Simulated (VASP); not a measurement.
Runs of VASP 6.6.1 on ZrB2. The structure is that of space group P6/mmm (No. 191), or close to it. The cells are those of the table. 

```csv
task,level,cell,cutoff (eV),gap on the mesh (eV),pressure (GPa)
single point,r2SCAN+rVV10,"a = 3.146, b = 3.146, c = 3.512 Å, angles 90.0, 90.0, 120.0°, 3 atoms",520,none,(a)
single point,r2SCAN,"a = 3.176, b = 3.176, c = 3.554 Å, angles 90.0, 90.0, 120.0°, 3 atoms",520,none,-1.4
relaxation of shape and atoms at fixed volume,r2SCAN,"relaxed from a = 3.169, b = 3.169, c = 3.546 Å, angles 90.0, 90.0, 120.0°, 3 atoms",600,none,0.1
single point,r2SCAN,"a = 3.169, b = 3.169, c = 3.546 Å, angles 90.0, 90.0, 120.0°, 3 atoms",520,none,0.1
relaxation of shape and atoms at fixed volume,r2SCAN+rVV10,"relaxed from a = 3.163, b = 3.163, c = 3.524 Å, angles 90.0, 90.0, 120.0°, 3 atoms",600,none,1.8
```

Alike in all rows: potentials or basis VASP PAW PBE potentials, release 64 (Zr_sv, B); no spin polarisation; k mesh 8 × 8 × 8; smearing gaussian 0.05 eV.

**Question.** Fill in the values left out.

**Answer.** (a) 5.4.

Caveats: the PAW data sets were made with another functional, which shifts forces and pressure a little; the cell stands under pressure (at least some runs).

A k mesh can miss the band edges, and the runs leave out spin-orbit coupling on Zr.

A gap of «none» marks levels without a gap at the run's occupations.

Cost: 5 timed runs behind this (inputs of 3 atoms) took 34 s to 2.7 min of wall time each (median 43 s), on one MPI rank of Intel Xeon 6975P-C (Granite Rapids) or virtual AMD Turin. Of these: r2SCAN single point (2 runs), 34 to 35 s each; r2SCAN cell relaxation, 80 s. Launch command: `mpirun -np 1 vasp_std > vasp.out`. The times give a sense of scale, and aren't a controlled comparison. The hosts were shared with other jobs.
